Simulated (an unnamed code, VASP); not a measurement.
**One calculation of ZrC, two programs**

```
CELL_PARAMETERS angstrom
0.00000 2.39612 2.39612
2.39612 0.00000 2.39612
2.39612 2.39612 0.00000
ATOMIC_POSITIONS crystal
Zr 0.50000 0.50000 0.50000
C 0.00000 0.00000 0.00000
```

Change from the starting cell: volume scaled by 1.04.

Alike in both runs: task single point; functional LDA; k mesh 10 × 10 × 10; occupations fermi-dirac, width 0.05 eV; no spin polarisation.

```csv
,VASP,unnamed code
version,VASP 6.6.1,unnamed code
potentials or method,"VASP PAW LDA potentials, release 64 (Zr_sv, C), cutoff 600 eV","all-electron LAPW, scalar-relativistic"
```

The unnamed code gave:

| Quantity | Value |
| --- | --- |
| gap on the k mesh at the Fermi level (eV) | none |
| pressure (GPa) | -19.4 |

Task: Estimate VASP's values.

Result: gap on the k mesh at the Fermi level (eV): none; pressure (GPa): -19.1.

LDA's correlation is that of Perdew and Zunger in VASP and of Perdew and Wang (1992) in the unnamed code. A gap of «none» marks a metal or a gap that the smearing closes. The unnamed code ran all-electron here, and VASP with PAW potentials.

Cost of the runs:

- unnamed code: 6.3 s of wall time on 1 thread of an AMD EPYC 7R43 (Zen 3), started by `dft run input.yaml --threads 1 --pin off --max-ram 3072MiB --backend cpu --events-out ev --progress --plain --runs-dir out`.

Each run was timed once on a host shared with other jobs, which can slow it. A run may also have computed things that aren't shown. The unnamed code was a development build.
